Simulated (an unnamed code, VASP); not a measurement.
# Mg: VASP beside the unnamed code

```xyz
1
Lattice="2.8624 0.0000 0.0000 0.0000 2.8624 0.0000 0.0000 0.0000 2.8624" Properties=species:S:1:pos:R:3 pbc="T T T"
Mg    0.0000    0.0000    0.0000
```

Alike in both runs: task relaxation of cell and atoms; functional PBEsol; k mesh 6 × 6 × 6; occupations gaussian, width 0.1 eV; no spin polarisation.

|  | VASP | unnamed code |
| --- | --- | --- |
| version | VASP 6.6.1 | unnamed code |
| potentials or method | VASP PAW PBE potentials, release 64 (Mg), cutoff 600 eV | scalar-relativistic, plane waves, PAW |
| valence electrons in the cell | 2 | 10 |

```tsv
	VASP	unnamed code	unnamed code less VASP
gap on the k mesh at the Fermi level, each at its own relaxed structure (eV)	none	none	-
relaxed volume (Å³/atom)	27.37	27.42	+0.052
relaxed cell length with the largest relative difference (Å)	3.014	3.015	+0.0019
```

VASP's potentials were made for PBE, not for PBEsol. A gap of «none» marks a metal or a gap that the smearing closes. VASP's potentials hold 2 valence electrons a cell and the unnamed code's 10, so a difference there can come from the potentials and not from the codes.

The k mesh is coarse, so the values compare programs but aren't converged. Noted on VASP's run: the volume moved by over 15 %.
